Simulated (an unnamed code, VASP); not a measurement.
**One calculation of CoBr3, two programs**

The input INCAR:

```
SYSTEM = CoBr3
ALGO = Normal
EDIFF = 1E-6
ENCUT = 520
GGA = CA
ISIF = 2
ISMEAR = 0
ISPIN = 2
LASPH = .TRUE.
LCHARG = .TRUE.
LDAU = .TRUE.
LDAUJ = 0 0
LDAUL = 2 -1
LDAUPRINT = 1
LDAUTYPE = 2
LDAUU = 3.3 0
LELF = .TRUE.
LMAXMIX = 4
LORBIT = 11
LREAL = .FALSE.
LVHAR = .TRUE.
LWAVE = .FALSE.
MAGMOM = 4 0 0 0
NBANDS = 27
NELM = 150
PREC = Accurate
SIGMA = 0.05
```

The input KPOINTS:

```
k-points
0
G
  6 6 6
  0 0 0
```

The input POSCAR:

```
CoBr3
1.0
    5.1187898058      0.0000000000      0.0000000000
    0.0000000000      5.1187898058      0.0000000000
    0.0000000000      0.0000000000      5.1187898058
Co Br
1 3
Direct
    0.0000000000      0.0000000000      0.0000000000
    0.5000000000      0.0000000000      0.0000000000
    0.0000000000      0.0000000000      0.5000000000
    0.0000000000      0.5000000000      0.0000000000
```

Input for the unnamed code:

```yaml
crystal:
  lattice:
    - [5.1187898058, 0.0, 0.0]
    - [0.0, 5.1187898058, 0.0]
    - [0.0, 0.0, 5.1187898058]
  atoms:
    - { symbol: Co, position: [0.0, 0.0, 0.0], spin: 4.0 }
    - { symbol: Br, position: [0.5, 0.0, 0.0] }
    - { symbol: Br, position: [0.0, 0.0, 0.5] }
    - { symbol: Br, position: [0.0, 0.5, 0.0] }
basis:
  ecutwfc: 420
  ecutrho_ratio: 4
kpoints:
  mp_grid: { grid: [6, 6, 6] }
hamiltonian:
  xc: lda
  hubbard: { sites: [{ species: Co, l: d, u_eff: 3.3 }] }
scf:
  occupations: { method: gaussian, width: 0.05 }
  initial_density: { chi_scale: 0.0 }
output:
  forces: true
  stress: true
magnetization:
  spin_polarized: true
```

Alike in both runs: task single point; functional LDA; k mesh 6 × 6 × 6; occupations gaussian, width 0.05 eV; collinear spin; Hubbard terms Co d U = 3.3 eV.

```csv
,VASP,unnamed code
version,VASP 6.6.1,unnamed code
potentials or method,"VASP PAW LDA potentials, release 64 (Co, Br)","scalar-relativistic, plane waves, PAW"
plane-wave cutoff (eV),520,420
valence electrons in the cell,30,38
```

```tsv
	VASP	unnamed code	unnamed code less VASP
gap on the k mesh at the Fermi level (eV)	none	none	-
pressure (GPa)	-4.9	-3.8	+1.08
net moment per atom (μB)	0.64	0.57	-0.072
size of the moment on the site where the two differ most (μB)	2.15	2.43	+0.278
```

LDA's correlation is that of Perdew and Zunger in VASP and of Perdew and Wang (1992) in the unnamed code. Site moments also hang on the region over which each program counts them. The programs project onto different local orbitals, so the same U acts differently, and such runs can settle in different states. A gap of «none» marks a metal or a gap that the smearing closes. VASP's potentials hold 30 valence electrons a cell and the unnamed code's 38, so a difference there can come from the potentials and not from the codes. The unnamed code's warnings: filled band counts differ across k points, given moment on shells, reached outside group.

Cost of the runs:

|  | unnamed code | VASP |
| --- | --- | --- |
| wall time | 106 s | not given |
| run on | 2 threads | 1 core |
| processor | Arm Neoverse V2 | AMD EPYC 9R14 (Zen 4) |
| launch command | `dft run input.yaml --threads 2 --pin off --max-ram 2662MiB --backend cpu --events-out ev --progress --plain --runs-dir out` | `mpirun -np 1 vasp_std > vasp.out` |

Each run was timed once on a shared host, so it is rough. A time includes anything else that the run computed. The unnamed code was a development build.
